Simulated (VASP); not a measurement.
# Nb (I4/mmm) in VASP: single point with r2SCAN

Aim: the single point of Nb with r2SCAN.

Everything below comes from runs of VASP 6.6.1. Logs are shortened: lines on timing, memory, paths and dates and some standing lists are left out, and cuts for length are marked.

## (1) The cell of the first run

Symmetry: I4/mmm, No. 139, tetragonal system. Conventional cell: a = 3.036 Å, b = 3.036 Å, c = 4.103 Å, α = 90.00°, β = 90.00°, γ = 90.00°. Within 3.9 Å of Nb (site symmetry 4/mmm) lie 12 Nb at 2.97 to 3.04 Å.

## (2) Single point, r2SCAN (strain +0.015 along x and y, -0.030 along z)

File POSCAR:

```
Nb
1.0
    0.0000000000      2.1467250000      2.0515500000
    2.1467250000      0.0000000000      2.0515500000
    2.1467250000      2.1467250000      0.0000000000
Nb
1
Direct
    0.0000000000      0.0000000000      0.0000000000
```

File INCAR.step1:

```
PREC = Accurate
ENCUT = 520
ISMEAR = 0
SIGMA = 0.15
LREAL = False
LASPH = True
NELM = 80
NBANDS = 12
GGA = PE
ALGO = Normal
EDIFF = 1E-4
LWAVE = True
LCHARG = False
```

File INCAR.step2:

```
PREC = Accurate
ENCUT = 520
EDIFF = 1E-7
ISMEAR = 0
SIGMA = 0.15
LREAL = False
LASPH = True
NELM = 80
ALGO = Normal
ISIF = 2
LWAVE = False
LCHARG = False
METAGGA = R2SCAN
LMIXTAU = True
NBANDS = 12
ISTART = 1
```

File KPOINTS:

```
Automatic mesh
0
Gamma
  20 20 20
```

Potentials or basis: VASP PAW PBE potentials, release 64 (Nb_sv).

Run with:

```console
$ cat potpaw_PBE.64/Nb_sv/POTCAR > POTCAR
$ cp INCAR.step1 INCAR
$ mpirun -np 1 vasp_std > vasp.out
$ cp INCAR.step2 INCAR
$ mpirun -np 1 vasp_std > vasp.out
```

OUTCAR:

```text
PREC = Accurate
   ENCUT = 520
   EDIFF = 1E-7
   ISMEAR = 0
   LREAL = False
   LASPH = True
   NELM = 80
   ISIF = 2
   METAGGA = R2SCAN
   ISTART = 1

 ion  position               nearest neighbor table
   1  0.000  0.000  0.000-

  LATTYP: Found a body centered tetragonal cell.
 ALAT       =     3.0359276097
 C/A-ratio  =     1.3515144389

  Lattice vectors:

 A1 = (   0.0000000000,  -2.1467250000,  -2.0515500000)
 A2 = (   0.0000000000,   2.1467250000,  -2.0515500000)
 A3 = (   2.1467250000,   0.0000000000,   2.0515500000)

Analysis of symmetry for initial positions (statically):
=====================================================================
 Subroutine PRICEL returns:
 Original cell was already a primitive cell.

 Routine SETGRP: Setting up the symmetry group for a
 body centered tetragonal supercell.

 Subroutine GETGRP returns: Found 16 space group operations
 (whereof 16 operations were pure point group operations)
 out of a pool of 16 trial point group operations.

The static configuration has the point symmetry D_4h.

Analysis of symmetry for dynamics (positions and initial velocities):
=====================================================================
 Subroutine PRICEL returns:
 Original cell was already a primitive cell.

 Routine SETGRP: Setting up the symmetry group for a
 body centered tetragonal supercell.

 Subroutine GETGRP returns: Found 16 space group operations
 (whereof 16 operations were pure point group operations)
 out of a pool of 16 trial point group operations.

The dynamic configuration has the point symmetry D_4h.

 Subroutine INISYM returns: Found 16 space group operations
 (whereof 16 operations are pure point group operations),
 and found     1 'primitive' translations

----------------------------------------------------------------------------------------

                                     Primitive cell

  volume of cell :      18.9088

  direct lattice vectors                    reciprocal lattice vectors
     0.000000000  2.146725000  2.051550000    -0.232912926  0.232912926  0.243718164
     2.146725000  0.000000000  2.051550000     0.232912926 -0.232912926  0.243718164
     2.146725000  2.146725000  0.000000000     0.232912926  0.232912926 -0.243718164

  length of vectors
     2.969391458  2.969391458  3.035927610     0.409750418  0.409750418  0.409750418

  position of ions in fractional coordinates (direct lattice)
     0.000000000  0.000000000  0.000000000

  ion indices of the primitive-cell ions
   primitive index   ion index
                 1           1

----------------------------------------------------------------------------------------

 KPOINTS: Automatic mesh

Automatic generation of k-mesh.
 Grid dimensions read from file:
 generate k-points for:   20   20   20

 Generating k-lattice:

  Cartesian coordinates                     Fractional coordinates (reciprocal lattice)
    -0.011645646  0.011645646  0.012185908     0.050000000 -0.000000000  0.000000000
     0.011645646 -0.011645646  0.012185908    -0.000000000  0.050000000  0.000000000
     0.011645646  0.011645646 -0.012185908     0.000000000  0.000000000  0.050000000

  Length of vectors
     0.020487521  0.020487521  0.020487521

  Shift w.r.t. Gamma in fractional coordinates (k-lattice)
     0.000000000  0.000000000  0.000000000

 Subroutine IBZKPT returns following result:
 ===========================================

 Found    641 irreducible k-points:

 Following reciprocal coordinates:
            Coordinates               Weight
  0.000000  0.000000  0.000000      1.000000
  0.050000  0.000000  0.000000      8.000000
  0.100000  0.000000  0.000000      8.000000
  0.150000 -0.000000  0.000000      8.000000
  0.200000  0.000000  0.000000      8.000000
  0.250000  0.000000  0.000000      8.000000
[... 16 lines left out ...]
 -0.400000  0.050000  0.000000      8.000000
 -0.350000  0.050000  0.000000      8.000000
 [... further k-points ...]
   k-points           NKPTS =    641   k-points in BZ     NKDIM =    641   number of bands    NBANDS=     12
   number of dos      NEDOS =    301   number of ions     NIONS =      1
   total plane-waves  NPLWV =  13824
   dimension x,y,z NGX =    24 NGY =   24 NGZ =   24
   dimension x,y,z NGXF=    48 NGYF=   48 NGZF=   48
   ions per type =               1
   NGX,Y,Z   is equivalent  to a cutoff of  13.44, 13.44, 13.14 a.u.
   NGXF,Y,Z  is equivalent  to a cutoff of  26.87, 26.87, 26.28 a.u.
 SYSTEM =  unknown system
   PREC   = accura    normal or accurate (medium, high low for compatibility)
   ISTART =      1    job   : 0-new  1-cont  2-samecut
   ICHARG =      0    charge: 1-file 2-atom 10-const
   ISPIN  =      1    spin polarized calculation?
   LNONCOLLINEAR =      F non collinear calculations
   LSORBIT =      F    spin-orbit coupling
   LASPH  =      T    aspherical Exc in radial PAW
   ENCUT  =  520.0 eV  38.22 Ry    6.18 a.u.   5.52  5.52  5.64*2*pi/ulx,y,z
   NELM   =     80;   NELMIN=  2; NELMDL=  0     # of ELM steps
   EDIFF  = 0.1E-06   stopping-criterion for ELM
   LREAL  =      F    real-space projection
   EDIFFG = 0.1E-05   stopping-criterion for IOM
   NSW    =      0    number of steps for IOM
   IBRION =     -1    ionic relax: 0-MD 1-quasi-New 2-CG
   NFREE  =      0    steps in history (QN), initial steepest desc. (CG)
   ISIF   =      2    stress and relaxation
   ISYM   =      2    0-nonsym 1-usesym 2-fastsym
   POTIM  = 0.5000    time-step for ionic-motion
   TEBEG  =    0.0;   TEEND  =   0.0 temperature during run
   PSTRESS=    0.0 pullay stress
   NELECT =      13.0000    total number of electrons
   NUPDOWN=      -1.0000    fix difference up-down
   EMIN   =  10.00;   EMAX   =-10.00  energy-range for DOS
   EFERMI =   0.00;   METHOD = LEGACY
   ISMEAR =     0;   SIGMA  =   0.15  broadening in eV -4-tet -1-fermi 0-gaus
   EFERMI_NEDOS =   21; number of points for ismear=-14 and -15
   IALGO  =     38    algorithm
   IMIX   =      4    mixing-type and parameters
     AMIX     =   0.40;   BMIX     =  1.00
     AMIX_MAG =   1.60;   BMIX_MAG =  1.00
  volume/ion in A,a.u.               =      18.91       127.60
  Fermi-wavevector in a.u.,A,eV,Ry     =   1.444888  2.730443 28.404917  2.087702
  Thomas-Fermi vector in A             =   2.563132
   LORBIT       =      0    0 simple, 1 ext, 2 COOP (PROOUT), +10 PAW based schemes
   METAGGA = R2SCAN    functional components
   LHFCALC =     F    Hartree Fock is set to
   AEXX    =    0.0000 exact exchange contribution
   IVDW    =     0    specifies the selected vdW correction
   LEPSILON=     F    determine dielectric tensor
   LRPA    =     F    only Hartree local field effects (RPA)
 non-spin polarized calculation
 Gauss-broadening in eV      SIGMA  =   0.15
  energy-cutoff  :      520.00
  volume of cell :       18.91
 maximum number of plane-waves:       531
 NGX is ok and might be reduce to    24

 number of electron      13.0000000 magnetization

 Free energy of the ion-electron system (eV)
  ---------------------------------------------------
  ext. energy  EPLUGINS =         0.00000000
  ---------------------------------------------------
  free energy    TOTEN  =       -24.53928508 eV

  energy without entropy =      -24.52427834  energy(sigma->0) =      -24.53178171

 E-fermi :  10.8395     XC(G=0): -13.3384

 val. band max:       10.8381462312   @ k =  -0.3000   0.1000   0.0500
 cond. band min:      10.8417736656   @ k =  -0.3500   0.2000   0.0500
 fundamental gap:      0.0036274344
 Fermi energy:        10.8394750221

 k-point     1 :       0.0000    0.0000    0.0000
  band No.  band energies     occupation
      1     -45.7722      2.00000
      2     -20.4208      2.00000
      3     -20.4208      2.00000
      4     -20.4179      2.00000
      5       4.2723      2.00000
      6      10.8282      1.08467
      7      10.8282      1.08467
      8      11.4055      0.00000
      9      13.4134      0.00000
     10      14.1466      0.00000
     11      23.1267      0.00000
     12      27.8048      0.00000

 k-point     2 :       0.0500    0.0000    0.0000
  band No.  band energies     occupation
      1     -45.7673      2.00000
      2     -20.4523      2.00000
      3     -20.4258      2.00000
      4     -20.4219      2.00000
      5       4.3699      2.00000
      6      10.7928      1.34006
      7      10.8724      0.75634
      8      11.4045      0.00000
      9      13.3803      0.00000
     10      14.0980      0.00000
     11      23.3264      0.00000
     12      27.5707      0.00000

 k-point     3 :       0.1000    0.0000    0.0000
  band No.  band energies     occupation
      1     -45.7529      2.00000
      2     -20.5458      2.00000
      3     -20.4400      2.00000
      4     -20.4307      2.00000
      5       4.6533      2.00000
      6      10.6516      1.92352
      7      10.9885      0.15993
      8      11.4534      0.00000
      9      13.3068      0.00000
     10      13.9743      0.00000
     11      23.8774      0.00000
     12      26.8124      0.00000

 k-point     4 :       0.1500   -0.0000    0.0000
  band No.  band energies     occupation
      1     -45.7304      2.00000
      2     -20.6895      2.00000
      3     -20.4620      2.00000
      4     -20.4442      2.00000
      5       5.0919      2.00000
      6      10.4164      1.99993
      7      11.1225      0.00761
      8      11.5747      0.00000
      9      13.2697      0.00000
     10      13.8405      0.00000
     11      24.5705      0.00000
     12      25.9575      0.00000

 k-point     5 :       0.2000    0.0000    0.0000
  band No.  band energies     occupation
      1     -45.7019      2.00000
      2     -20.8674      2.00000
      3     -20.4897      2.00000
      4     -20.4612      2.00000
      5       5.6280      2.00000
      6      10.1908      2.00000
      7      11.1880      0.00102
      8      11.6893      0.00000
      9      13.3794      0.00000
     10      13.7973      0.00000
     11      24.4626      0.00000
     12      26.0076      0.00000
[... 228 lines left out ...]
      1     -45.5637      2.00000
      2     -21.6492      2.00000
      3     -20.6249      2.00000
      4     -20.5603      2.00000
      5       6.9180      2.00000
      6      10.6366      1.94426
      7      11.0170      0.09424
      8      11.9695      0.00000
      9      15.7452      0.00000
     10      15.8770      0.00000
     11      21.7358      0.00000
     12      23.1147      0.00000

 k-point    22 :      -0.4500    0.0500    0.0000
  band No.  band energies     occupation
      1     -45.5660      2.00000
      2     -21.6360      2.00000
      3     -20.6176      2.00000
      4     -20.5656      2.00000
      5       6.9225      2.00000
      6      10.6404      1.93941
      7      11.0089      0.11027
      8      11.9273      0.00000
      9      15.6780      0.00000
     10      15.8107      0.00000
     11      21.7972      0.00000
     12      23.2045      0.00000

 k-point    23 :      -0.4000    0.0500    0.0000
  band No.  band energies     occupation
      1     -45.5783      2.00000
      2     -21.5679      2.00000
      3     -20.6014      2.00000
      4     -20.5645      2.00000
      5       6.9317      2.00000
      6      10.7099      1.77811
      7      11.0252      0.08000
      8      11.5582      0.00000
      9      15.2298      0.00000
     10      15.6329      0.00000
     11      22.0756      0.00000
     12      23.8481      0.00000

 k-point    24 :      -0.3500    0.0500    0.0000
  band No.  band energies     occupation
      1     -45.5991      2.00000
      2     -21.4506      2.00000
      3     -20.5778      2.00000
      4     -20.5571      2.00000
      5       6.8996      2.00000
      6      10.7739      1.46332
      7      10.8379      1.01180
      8      11.3412      0.00000
      9      14.6381      0.00000
     10      15.2826      0.00000
     11      22.5010      0.00000
     12      24.8881      0.00000

 [... further k-points ...]

------------------------ aborting loop because EDIFF is reached ----------------------------------------

  FORCE on cell =-STRESS in cart. coord.  units (eV):
  Direction    XX          YY          ZZ          XY          YZ          ZX
  --------------------------------------------------------------------------------------
  -------------------------------------------------------------------------------------
  Total        0.1339703      0.1339703     -1.2011463      0.0000000     -0.0000000      0.0000000
  in kB       11.3515279     11.3515279   -101.7751043      0.0000000     -0.0000000      0.0000000
  external PRESSURE =     -26.3573495 kB  Pullay stress =       0.0000000 kB

 VOLUME and BASIS-vectors are now :
 -----------------------------------------------------------------------------
  energy-cutoff  :      520.00
  volume of cell :       18.91
      direct lattice vectors                 reciprocal lattice vectors
     0.000000000  2.146725000  2.051550000    -0.232912926  0.232912926  0.243718164
     2.146725000  0.000000000  2.051550000     0.232912926 -0.232912926  0.243718164
     2.146725000  2.146725000  0.000000000     0.232912926  0.232912926 -0.243718164

 POSITION                                       TOTAL-FORCE (eV/Angst)
 -----------------------------------------------------------------------------------
      0.00000      0.00000      0.00000         0.000000     -0.000000     -0.000000
 -----------------------------------------------------------------------------------
    total drift:                                0.000000      0.000000     -0.000000

  FREE ENERGIE OF THE ION-ELECTRON SYSTEM (eV)
  ---------------------------------------------------
  free  energy   TOTEN  =       -24.5392850811 eV

  energy  without entropy=      -24.5242783440  energy(sigma->0) =      -24.53178171
```

Wall time 2.9 min (1 thread of Intel Xeon 6975P-C (Granite Rapids), shared host); peak memory 0.26 GiB.

What came out:

* Free energy: -24.5393 eV
* Pressure: -2.6 GPa
* Band gap on the k mesh: zero (an odd number of electrons rules out a gap without spin polarisation)

Stress tensor (GPa, compression positive):
```
  1.14   0.00   0.00
  0.00   1.14   0.00
  0.00   0.00 -10.18
```

Caveat: the cell differs from its parent crystal (strain +0.015 along x and y, -0.030 along z); the stress differs along the axes, from -10 to 1 GPa; the PAW data sets were made with another functional, which shifts forces and pressure a little.
